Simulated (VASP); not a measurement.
Here is a VASP 6.6.1 calculation.

File INCAR:

```
ALGO = Normal
EDIFF = 1E-7
EDIFFG = -0.01
ENCUT = 500
GGA = PS
GGA_COMPAT = F
IBRION = 2
ISIF = 3
ISMEAR = -1
LASPH = T
LCHARG = F
LREAL = F
LWAVE = F
NELM = 120
NELMIN = 4
NSW = 80
PREC = Accurate
PSTRESS = 50.0
SIGMA = 0.05
```

File KPOINTS:

```
k-points
0
Gamma
  8 8 8
```

Contents of POSCAR:

```
AlP
1.0
    0.0000000000      2.7255000000      2.7255000000
    2.7255000000      0.0000000000      2.7255000000
    2.7255000000      2.7255000000      0.0000000000
P Al
1 1
Direct
    0.7500000000      0.7500000000      0.7500000000
    0.0000000000      0.0000000000      0.0000000000
```

Potentials or basis: VASP PAW PBE potentials, release 64 (P, Al).

Run with:

```bash
$ cat potpaw_PBE.64/P/POTCAR potpaw_PBE.64/Al/POTCAR > POTCAR
$ mpirun -np 1 vasp_std > vasp.out
```

Question: What does it give for the relaxed cell?

Answer: a = 3.803 Å, b = 3.803 Å, c = 3.803 Å, α = 60.00°, β = 60.00°, γ = 60.00°.

Question: Predict the relaxed volume.

Answer: 19.44 Å³/atom.

The path:
| step | energy change (eV) | largest force (eV/Å) | pressure (GPa) | volume (Å³) |
| --- | --- | --- | --- | --- |
| 1 | 0.0000 | 0.0000 | 0.99 | 40.49 |
| 2 | 0.0846 | 0.0000 | 8.84 | 37.59 |
| 3 | 0.0292 | 0.0000 | 4.99 | 38.89 |

Caveat: the cell is relaxed towards a set pressure, so the enthalpy falls and the energy may rise; the PAW data sets were made with another functional, which shifts forces and pressure a little.

The PBEsol cell relaxation behind this (2 atoms in its input) took 13 s of wall time on one MPI rank of AMD EPYC 9R45 (Zen 5). The host was shared with other jobs.
